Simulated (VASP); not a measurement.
# W (Im-3m) in VASP: further runs

The runs below take W through single point, relaxation of cell and atoms, with PBE.

All numbers are computed with VASP 6.6.1; they aren't measurements. Logs are shortened: lines on timing, memory, paths and dates and some standing lists are left out, and cuts for length are marked.

## (1) The cell of the first run

The structure is cubic, space group Im-3m (No. 229). The conventional cell has a = 3.184 Å, b = 3.184 Å, c = 3.184 Å, α = 90.00°, β = 90.00°, γ = 90.00°. Within 3.6 Å of W (site symmetry m-3m) lie 14 W at 2.76 to 3.18 Å.

## (2) Single point, PBE

Contents of INCAR:

```
SYSTEM = W
PREC = Accurate
ENCUT = 500
EDIFF = 1E-6
ISMEAR = 1
SIGMA = 0.2
LREAL = .FALSE.
LASPH = .TRUE.
NELM = 120
ALGO = Normal
ISIF = 2
LWAVE = .FALSE.
LCHARG = .FALSE.
GGA = PE
NBANDS = 13
GGA_COMPAT = .FALSE.
```

Contents of KPOINTS:

```
Automatic mesh
0
G
  18 18 18
  0 0 0
```

Contents of POSCAR:

```
W
1.0
   -1.5917777573      1.5917777573      1.5917777573
    1.5917777573     -1.5917777573      1.5917777573
    1.5917777573      1.5917777573     -1.5917777573
W
1
Direct
    0.0000000000      0.0000000000      0.0000000000
```

Potentials or basis: VASP PAW PBE potentials, release 64 (W_sv).

On the command line:

```sh
cat potpaw_PBE.64/W_sv/POTCAR > POTCAR
mpirun -np 1 vasp_std > vasp.out
```

OUTCAR:

```text
SYSTEM = W
   PREC = Accurate
   ENCUT = 500
   EDIFF = 1E-6
   ISMEAR = 1
   LREAL = .FALSE.
   LASPH = .TRUE.
   NELM = 120
   ISIF = 2
   GGA = PE

 ion  position               nearest neighbor table
   1  0.000  0.000  0.000-

  LATTYP: Found a body centered cubic cell.
 ALAT       =     3.1835555146

  Lattice vectors:

 A1 = (  -1.5917777573,   1.5917777573,   1.5917777573)
 A2 = (   1.5917777573,  -1.5917777573,   1.5917777573)
 A3 = (   1.5917777573,   1.5917777573,  -1.5917777573)

Analysis of symmetry for initial positions (statically):
=====================================================================
 Subroutine PRICEL returns:
 Original cell was already a primitive cell.

 Routine SETGRP: Setting up the symmetry group for a
 body centered cubic supercell.

 Subroutine GETGRP returns: Found 48 space group operations
 (whereof 48 operations were pure point group operations)
 out of a pool of 48 trial point group operations.

The static configuration has the point symmetry O_h .

Analysis of symmetry for dynamics (positions and initial velocities):
=====================================================================
 Subroutine PRICEL returns:
 Original cell was already a primitive cell.

 Routine SETGRP: Setting up the symmetry group for a
 body centered cubic supercell.

 Subroutine GETGRP returns: Found 48 space group operations
 (whereof 48 operations were pure point group operations)
 out of a pool of 48 trial point group operations.

The dynamic configuration has the point symmetry O_h .

 Subroutine INISYM returns: Found 48 space group operations
 (whereof 48 operations are pure point group operations),
 and found     1 'primitive' translations

----------------------------------------------------------------------------------------

                                     Primitive cell

  volume of cell :      16.1327

  direct lattice vectors                    reciprocal lattice vectors
    -1.591777757  1.591777757  1.591777757     0.000000000  0.314114202  0.314114202
     1.591777757 -1.591777757  1.591777757     0.314114202  0.000000000  0.314114202
     1.591777757  1.591777757 -1.591777757     0.314114202  0.314114202  0.000000000

  length of vectors
     2.757039950  2.757039950  2.757039950     0.444224565  0.444224565  0.444224565

  position of ions in fractional coordinates (direct lattice)
     0.000000000  0.000000000  0.000000000

  ion indices of the primitive-cell ions
   primitive index   ion index
                 1           1

----------------------------------------------------------------------------------------

 KPOINTS: Automatic mesh

Automatic generation of k-mesh.
 Grid dimensions read from file:
 generate k-points for:   18   18   18

 Generating k-lattice:

  Cartesian coordinates                     Fractional coordinates (reciprocal lattice)
     0.000000000  0.017450789  0.017450789     0.055555556  0.000000000  0.000000000
     0.017450789  0.000000000  0.017450789     0.000000000  0.055555556  0.000000000
     0.017450789  0.017450789  0.000000000     0.000000000  0.000000000  0.055555556

  Length of vectors
     0.024679142  0.024679142  0.024679142

  Shift w.r.t. Gamma in fractional coordinates (k-lattice)
     0.000000000  0.000000000  0.000000000

 Subroutine IBZKPT returns following result:
 ===========================================

 Found    195 irreducible k-points:

 Following reciprocal coordinates:
            Coordinates               Weight
  0.000000  0.000000  0.000000      1.000000
  0.055556  0.000000  0.000000     12.000000
  0.111111  0.000000  0.000000     12.000000
  0.166667  0.000000  0.000000     12.000000
  0.222222  0.000000  0.000000     12.000000
  0.277778  0.000000  0.000000     12.000000
[... 16 lines left out ...]
  0.333333  0.111111 -0.000000     48.000000
  0.388889  0.111111  0.000000     48.000000
 [... further k-points ...]
   k-points           NKPTS =    195   k-points in BZ     NKDIM =    195   number of bands    NBANDS=     13
   number of dos      NEDOS =    301   number of ions     NIONS =      1
   total plane-waves  NPLWV =   8000
   dimension x,y,z NGX =    20 NGY =   20 NGZ =   20
   dimension x,y,z NGXF=    40 NGYF=   40 NGZF=   40
   ions per type =               1
   NGX,Y,Z   is equivalent  to a cutoff of  12.06, 12.06, 12.06 a.u.
   NGXF,Y,Z  is equivalent  to a cutoff of  24.12, 24.12, 24.12 a.u.
 SYSTEM =  W
   PREC   = accura    normal or accurate (medium, high low for compatibility)
   ISTART =      0    job   : 0-new  1-cont  2-samecut
   ICHARG =      2    charge: 1-file 2-atom 10-const
   ISPIN  =      1    spin polarized calculation?
   LNONCOLLINEAR =      F non collinear calculations
   LSORBIT =      F    spin-orbit coupling
   LASPH  =      T    aspherical Exc in radial PAW
   ENCUT  =  500.0 eV  36.75 Ry    6.06 a.u.   5.03  5.03  5.03*2*pi/ulx,y,z
   NELM   =    120;   NELMIN=  2; NELMDL= -5     # of ELM steps
   EDIFF  = 0.1E-05   stopping-criterion for ELM
   LREAL  =      F    real-space projection
   EDIFFG = 0.1E-04   stopping-criterion for IOM
   NSW    =      0    number of steps for IOM
   IBRION =     -1    ionic relax: 0-MD 1-quasi-New 2-CG
   NFREE  =      0    steps in history (QN), initial steepest desc. (CG)
   ISIF   =      2    stress and relaxation
   ISYM   =      2    0-nonsym 1-usesym 2-fastsym
   POTIM  = 0.5000    time-step for ionic-motion
   TEBEG  =    0.0;   TEEND  =   0.0 temperature during run
   PSTRESS=    0.0 pullay stress
   NELECT =      14.0000    total number of electrons
   NUPDOWN=      -1.0000    fix difference up-down
   EMIN   =  10.00;   EMAX   =-10.00  energy-range for DOS
   EFERMI =   0.00;   METHOD = LEGACY
   ISMEAR =     1;   SIGMA  =   0.20  broadening in eV -4-tet -1-fermi 0-gaus
   EFERMI_NEDOS =   21; number of points for ismear=-14 and -15
   IALGO  =     38    algorithm
   IMIX   =      4    mixing-type and parameters
     AMIX     =   0.40;   BMIX     =  1.00
     AMIX_MAG =   1.60;   BMIX_MAG =  1.00
  volume/ion in A,a.u.               =      16.13       108.87
  Fermi-wavevector in a.u.,A,eV,Ry     =   1.561523  2.950851 33.175826  2.438354
  Thomas-Fermi vector in A             =   2.664576
   LORBIT       =      0    0 simple, 1 ext, 2 COOP (PROOUT), +10 PAW based schemes
   GGA     = PE    functional components
   LHFCALC =     F    Hartree Fock is set to
   AEXX    =    0.0000 exact exchange contribution
   IVDW    =     0    specifies the selected vdW correction
   LEPSILON=     F    determine dielectric tensor
   LRPA    =     F    only Hartree local field effects (RPA)
 non-spin polarized calculation
 Methfessel and Paxton  Order N= 1 SIGMA  =   0.20
  energy-cutoff  :      500.00
  volume of cell :       16.13
 maximum number of plane-waves:       420
   NGX =  9   NGY =  9   NGZ =  9

 number of electron      14.0000000 magnetization

 Free energy of the ion-electron system (eV)
  ---------------------------------------------------
  ext. energy  EPLUGINS =         0.00000000
  ---------------------------------------------------
  free energy    TOTEN  =       -12.94997924 eV

  energy without entropy =      -12.94826191  energy(sigma->0) =      -12.94940680

 E-fermi :  11.1902     XC(G=0): -13.5409

 val. band max:       11.1853910053   @ k =  -0.2778   0.3333   0.2222
 cond. band min:      11.2016547709   @ k =   0.5000   0.5000   0.2222
 fundamental gap:      0.0162637656
 Fermi energy:        11.1901886302

 k-point     1 :       0.0000    0.0000    0.0000
  band No.  band energies     occupation
      1     -63.0110      2.00000
      2     -26.5987      2.00000
      3     -26.5987      2.00000
      4     -26.5987      2.00000
      5       1.6510      2.00000
      6       9.9935      2.00000
      7       9.9935      2.00000
      8       9.9935      2.00000
      9      13.4129     -0.00000
     10      13.4129     -0.00000
     11      25.6673      0.00000
     12      25.6673      0.00000
     13      25.6673      0.00000

 k-point     2 :       0.0556    0.0000    0.0000
  band No.  band energies     occupation
      1     -63.0074      2.00000
      2     -26.6383      2.00000
      3     -26.6111      2.00000
      4     -26.5989      2.00000
      5       1.7978      2.00000
      6       9.9041      2.00000
      7       9.9737      2.00000
      8      10.1344      2.00000
      9      13.2692     -0.00000
     10      13.4137     -0.00000
     11      25.7926      0.00000
     12      25.9171      0.00000
     13      26.0254      0.00000

 k-point     3 :       0.1111    0.0000    0.0000
  band No.  band energies     occupation
      1     -62.9967      2.00000
      2     -26.7511      2.00000
      3     -26.6466      2.00000
      4     -26.5994      2.00000
      5       2.2222      2.00000
      6       9.6574      2.00000
      7       9.8877      2.00000
      8      10.5531      2.00006
      9      12.9607     -0.00000
     10      13.4234     -0.00000
     11      26.1058      0.00000
     12      26.6441      0.00000
     13      26.9375      0.00000
[... 305 lines left out ...]
 k-point    23 :       0.3333    0.1111   -0.0000
  band No.  band energies     occupation
      1     -62.8972      2.00000
      2     -27.6553      2.00000
      3     -26.9863      2.00000
      4     -26.6573      2.00000
      5       5.4488      2.00000
      6       7.9950      2.00000
      7       9.8652      2.00000
      8      13.0975     -0.00000
      9      14.2518     -0.00000
     10      16.4470      0.00000
     11      22.9970      0.00000
     12      24.4165      0.00000
     13      28.7518      0.00000

 k-point    24 :       0.3889    0.1111    0.0000
  band No.  band energies     occupation
      1     -62.8870      2.00000
      2     -27.7388      2.00000
      3     -27.0276      2.00000
      4     -26.6587      2.00000
      5       5.4562      2.00000
      6       7.8560      2.00000
      7      10.5773      2.00013
      8      13.1789     -0.00000
      9      14.4734     -0.00000
     10      17.4669      0.00000
     11      21.8669      0.00000
     12      23.6676      0.00000
     13      27.7499      0.00000

 [... further k-points ...]

------------------------ aborting loop because EDIFF is reached ----------------------------------------

  FORCE on cell =-STRESS in cart. coord.  units (eV):
  Direction    XX          YY          ZZ          XY          YZ          ZX
  --------------------------------------------------------------------------------------
  -------------------------------------------------------------------------------------
  Total        0.0483002      0.0483002      0.0483002      0.0000000      0.0000000      0.0000000
  in kB        4.7968090      4.7968090      4.7968090      0.0000000      0.0000000      0.0000000
  external PRESSURE =       4.7968090 kB  Pullay stress =       0.0000000 kB

 VOLUME and BASIS-vectors are now :
 -----------------------------------------------------------------------------
  energy-cutoff  :      500.00
  volume of cell :       16.13
      direct lattice vectors                 reciprocal lattice vectors
    -1.591777757  1.591777757  1.591777757     0.000000000  0.314114202  0.314114202
     1.591777757 -1.591777757  1.591777757     0.314114202  0.000000000  0.314114202
     1.591777757  1.591777757 -1.591777757     0.314114202  0.314114202  0.000000000

 POSITION                                       TOTAL-FORCE (eV/Angst)
 -----------------------------------------------------------------------------------
      0.00000      0.00000      0.00000        -0.000000      0.000000     -0.000000
 -----------------------------------------------------------------------------------
    total drift:                                0.000000     -0.000000      0.000000

  FREE ENERGIE OF THE ION-ELECTRON SYSTEM (eV)
  ---------------------------------------------------
  free  energy   TOTEN  =       -12.9499792449 eV

  energy  without entropy=      -12.9482619142  energy(sigma->0) =      -12.94940680
```

Wall time 21 s (1 thread of Intel Xeon (Emerald Rapids), shared host); peak memory 0.15 GiB.

Results:

```yaml
Free_energy: -12.9500 eV
Pressure: 0.5 GPa
Band_gap_on_the_k_mesh: zero (bands 7 and 8 overlap by 6.24 eV)
```

Levels at points of the mesh, in eV from the Fermi level:
| k point | band 4 | band 5 | band 6 | band 7 | band 8 | band 9 | band 10 | band 11 |
| --- | --- | --- | --- | --- | --- | --- | --- | --- |
| (0.00, 0.00, 0.00) | -37.79 | -9.54 | -1.20 | -1.20 | -1.20 | 2.22 | 2.22 | 14.48 |
| (0.50, 0.00, 0.00) | -37.80 | -6.16 | -3.48 | 0.62 | 2.11 | 3.06 | 6.00 | 10.80 |
| (0.50, 0.50, 0.50) | -38.64 | -5.69 | -5.69 | 5.04 | 5.04 | 5.04 | 8.11 | 8.11 |

Caveat: spin-orbit coupling is left out, which moves the levels of the heavy elements.

## (3) Relaxation of cell and atoms, PBE

This run uses another cell than the first one, of 15.85 Å³/atom.

Contents of INCAR:

```
SYSTEM = W
ALGO     = Normal         ! electronic algorithm
EDIFF    = 1E-7           ! SCF threshold, eV
EDIFFG   = -0.002         ! ionic threshold
ENCUT    = 500            ! plane-wave cutoff, eV
GGA      = PE             ! functional
GGA_COMPAT= .FALSE.      
IBRION   = 2              ! ionic algorithm
ISIF     = 3              ! what is computed and relaxed
ISMEAR   = 1              ! smearing method
LASPH    = .TRUE.         ! aspherical terms in the spheres
LCHARG   = .FALSE.        ! write CHGCAR
LREAL    = .FALSE.        ! projectors in reciprocal space
LWAVE    = .FALSE.        ! write WAVECAR
NELM     = 120            ! most SCF steps
NELMIN   = 4            
NSW      = 100            ! ionic steps
PREC     = Accurate       ! precision mode
SIGMA    = 0.2            ! smearing width, eV
```

Contents of KPOINTS:

```
k-points
0
G
  18 18 18
  0 0 0
```

Contents of POSCAR:

```
W
1.0
   -1.5824000000      1.5824000000      1.5824000000
    1.5824000000     -1.5824000000      1.5824000000
    1.5824000000      1.5824000000     -1.5824000000
W
1
Direct
    0.0000000000      0.0000000000      0.0000000000
```

Potentials or basis: VASP PAW PBE potentials, release 64 (W_sv).

On the command line:

```sh
cat potpaw_PBE.64/W_sv/POTCAR > POTCAR
mpirun -np 1 vasp_std > vasp.out
```

OUTCAR:

```text
SYSTEM = W
   EDIFF = 1E-7
   EDIFFG = -0.002
   ENCUT = 500
   GGA = PE
   IBRION = 2
   ISIF = 3
   ISMEAR = 1
   LASPH = .TRUE.
   LREAL = .FALSE.
   NELM = 120
   NELMIN = 4
   NSW = 100
   PREC = Accurate

 ion  position               nearest neighbor table
   1  0.000  0.000  0.000-

  LATTYP: Found a body centered cubic cell.
 ALAT       =     3.1648000000

  Lattice vectors:

 A1 = (  -1.5824000000,   1.5824000000,   1.5824000000)
 A2 = (   1.5824000000,  -1.5824000000,   1.5824000000)
 A3 = (   1.5824000000,   1.5824000000,  -1.5824000000)

Analysis of symmetry for initial positions (statically):
=====================================================================
 Subroutine PRICEL returns:
 Original cell was already a primitive cell.

 Routine SETGRP: Setting up the symmetry group for a
 body centered cubic supercell.

 Subroutine GETGRP returns: Found 48 space group operations
 (whereof 48 operations were pure point group operations)
 out of a pool of 48 trial point group operations.

The static configuration has the point symmetry O_h .

[... 169 lines left out ...]
  external PRESSURE =      61.8441389 kB  Pullay stress =       0.0000000 kB
[... 92 lines left out ...]
--------------------------------------- Ionic step        4  -------------------------------------------

 number of electron      14.0000000 magnetization

 Free energy of the ion-electron system (eV)
  ---------------------------------------------------
  ext. energy  EPLUGINS =         0.00000000
  ---------------------------------------------------
  free energy    TOTEN  =       -12.94982535 eV

  energy without entropy =      -12.94809027  energy(sigma->0) =      -12.94924699

 E-fermi :  11.1670     XC(G=0): -13.5317

 val. band max:       11.1621401395   @ k =  -0.2778   0.3333   0.2222
 cond. band min:      11.1785422551   @ k =   0.5000   0.5000   0.2222
 fundamental gap:      0.0164021156
 Fermi energy:        11.1670143528

 k-point     1 :       0.0000    0.0000    0.0000
  band No.  band energies     occupation
      1     -63.0365      2.00000
      2     -26.6265      2.00000
      3     -26.6265      2.00000
      4     -26.6265      2.00000
      5       1.6367      2.00000
      6       9.9728      2.00000
      7       9.9728      2.00000
      8       9.9728      2.00000
      9      13.3857     -0.00000
     10      13.3857     -0.00000
     11      25.6402      0.00000
[... 309 lines left out ...]
 k-point    24 :       0.3889    0.1111    0.0000
  band No.  band energies     occupation
      1     -62.9134      2.00000
      2     -27.7603      2.00000
      3     -27.0532      2.00000
      4     -26.6860      2.00000
      5       5.4423      2.00000
      6       7.8400      2.00000
      7      10.5519      2.00012
      8      13.1514     -0.00000
      9      14.4425     -0.00000
     10      17.4293      0.00000
     11      21.8205      0.00000

 [... further k-points ...]

------------------------ aborting loop because EDIFF is reached ----------------------------------------

  FORCE on cell =-STRESS in cart. coord.  units (eV):
  Direction    XX          YY          ZZ          XY          YZ          ZX
  --------------------------------------------------------------------------------------
  -------------------------------------------------------------------------------------
  Total       -0.0007166     -0.0007166     -0.0007166     -0.0000000      0.0000000     -0.0000000
  in kB       -0.0710531     -0.0710531     -0.0710531     -0.0000000      0.0000000     -0.0000000
  external PRESSURE =      -0.0710531 kB  Pullay stress =       0.0000000 kB
[... 16 lines left out ...]
  FREE ENERGIE OF THE ION-ELECTRON SYSTEM (eV)
  ---------------------------------------------------
  free  energy   TOTEN  =       -12.9498253472 eV

  energy  without entropy=      -12.9480902700  energy(sigma->0) =      -12.94924699

 reached required accuracy - stopping structural energy minimisation
```

OSZICAR:

```text
N       E                     dE             d eps       ncg     rms          rms(c)
DAV:   1     0.775389629654E+02    0.77539E+02   -0.77368E+03  4290   0.141E+03
DAV:   2    -0.119483721473E+02   -0.89487E+02   -0.86431E+02  4581   0.333E+02
[... 34 lines left out ...]
   3 F= -.12949820E+02 E0= -.12949239E+02  d E =-.584567E-02
       N       E                     dE             d eps       ncg     rms          rms(c)
DAV:   1    -0.129498662492E+02   -0.46555E-04   -0.97012E-04  4413   0.492E-01    0.822E-02
DAV:   2    -0.129498300555E+02    0.36194E-04   -0.52887E-05  4401   0.990E-02    0.187E-02
DAV:   3    -0.129498244911E+02    0.55645E-05   -0.16933E-05  4494   0.542E-02    0.146E-02
DAV:   4    -0.129498253579E+02   -0.86685E-06   -0.40724E-07  4398   0.857E-03    0.178E-03
DAV:   5    -0.129498253472E+02    0.10675E-07   -0.30155E-08  2253   0.230E-03
   4 F= -.12949825E+02 E0= -.12949247E+02  d E =-.585129E-02
```

It took 68 s on 1 thread of Intel Xeon 8481C, shared host; peak memory 0.16 GiB.

Results:

```
Free energy                           : -12.9498 eV
Relaxed volume                        : 16.16 Å³/atom
Relaxed cell                          : a = 2.759 Å, b = 2.759 Å, c = 2.759 Å, α = 109.47°, β = 109.47°, γ = 109.47°
Space group after relaxing (to 0.1 Å) : Im-3m (No. 229)
Energy gained by relaxing             : 5.9 meV/atom
Ionic steps                           : 4
Pressure after relaxing               : 0.0 GPa
Band gap on the k mesh                : zero (bands 7 and 8 overlap by 6.23 eV)
```

Step by step:
```tsv
step	energy change (eV)	largest force (eV/Å)	pressure (GPa)	volume (Å³)
1	0.0000	0.0000	6.18	15.85
2	0.0616	0.0000	-17.88	17.29
3	-0.0058	0.0000	-0.18	16.17
4	-0.0059	0.0000	-0.01	16.16
```

Final structure:
```
W
1.0
    -1.59264    1.59264    1.59264
     1.59264   -1.59264    1.59264
     1.59264    1.59264   -1.59264
W
1
Direct
  0.00000 0.00000 0.00000
```

Levels at points of the mesh, in eV from the Fermi level:
```
           k point  band 5  band 6  band 7  band 8  band 9  band 10
(0.00, 0.00, 0.00)   -9.53   -1.19   -1.19   -1.19    2.22     2.22
(0.50, 0.00, 0.00)   -6.15   -3.47    0.61    2.10    3.06     5.98
(0.50, 0.50, 0.50)   -5.68   -5.68    5.03    5.03    5.03     8.09
```

Caveat: spin-orbit coupling is left out, which moves the levels of the heavy elements. PBE usually gives volumes a little too large and moduli too small.
